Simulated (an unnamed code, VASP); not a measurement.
# Two plane-wave programs on SnO

Contents of INCAR:

```
SYSTEM = SnO
PREC = Accurate
ENCUT = 520
EDIFF = 1E-6
ISMEAR = 0
SIGMA = 0.05
LREAL = .False.
LASPH = .True.
NELM = 80
ALGO = Normal
ISIF = 2
LWAVE = .False.
LCHARG = .False.
GGA = PS
NBANDS = 28
```

KPOINTS

```
Automatic mesh
0
Gamma
  8 6 6
  0 0 0
```

Contents of POSCAR:

```
SnO
1.0
    3.6066303750      0.0000000000      0.0000000000
    0.0000000000      5.6741040000      0.0000000000
    0.0000000000      0.0000000000      4.2219700000
Sn O
2 2
Direct
    0.0000000000      0.2319090000      0.5131440000
    0.5000000000      0.7680910000      0.0131440000
    0.0000000000      0.8912500000      0.7368570000
    0.5000000000      0.1087500000      0.2368570000
```

Input for the unnamed code:

```yaml
crystal:
  lattice:
    - [3.606630375, 0.0, 0.0]
    - [0.0, 5.674104, 0.0]
    - [0.0, 0.0, 4.22197]
  atoms:
    - { symbol: Sn, position: [0.0, 0.231909, 0.513144] }
    - { symbol: Sn, position: [0.5, 0.768091, 0.013144] }
    - { symbol: O, position: [0.0, 0.89125, 0.736857] }
    - { symbol: O, position: [0.5, 0.10875, 0.236857] }
basis:
  ecutwfc: 420
kpoints:
  mp_grid: { grid: [8, 6, 6] }
hamiltonian:
  xc: pbesol
scf:
  occupations: { method: gaussian, width: 0.05 }
output:
  forces: true
  stress: true
  eigenvalues: true
```

Change from the starting cell: strain +0.0750 x Voigt [1, 0, 0, 0, 0, 0], atoms carried along.

Alike in both runs: task single point; functional PBEsol; k mesh 8 × 6 × 6; occupations gaussian, width 0.05 eV; no spin polarisation.

|  | VASP | unnamed code |
| --- | --- | --- |
| version | VASP 6.6.1 | unnamed code |
| potentials or method | VASP PAW PBE potentials, release 64 (Sn_d, O) | scalar-relativistic, plane waves, PAW |
| plane-wave cutoff (eV) | 520 | 420 |
| valence electrons in the cell | 40 | 40 |

VASP gave:

* gap on the k mesh at the Fermi level (eV): 1.29
* least direct gap on the mesh (eV): 2.10
* pressure (GPa): -7.5
* traceless stress, the component that is largest in VASP (GPa): -3.66
* rms of the force components (eV/Å): 0.476

Question: Which values does the unnamed code return?

Answer: gap on the k mesh at the Fermi level (eV): 1.30; least direct gap on the mesh (eV): 2.10; pressure (GPa): -7.6; traceless stress, the component that is largest in VASP (GPa): -3.66; rms of the force components (eV/Å): 0.502.

VASP's potentials were made for PBE, not for PBEsol. Atom by atom the forces differ by 0.027 eV/Å (rms over components).

Run times:

|  | unnamed code | VASP |
| --- | --- | --- |
| wall time | 8.8 s | not given |
| run on | 1 thread | 1 core |
| processor | Intel Xeon Platinum 8488C (Sapphire Rapids) | Intel Xeon Platinum 8259CL (Skylake/Cascade Lake) |
| launch command | `dft run input.yaml --threads 1 --pin off --max-ram 2560MiB --backend cpu --events-out ev --progress --plain --runs-dir out` | `mpirun -np 1 vasp_std > vasp.out` |

Each time is that of a single run on a shared host, so it is rough. A run may also have computed things that aren't shown. The unnamed code was a development build.
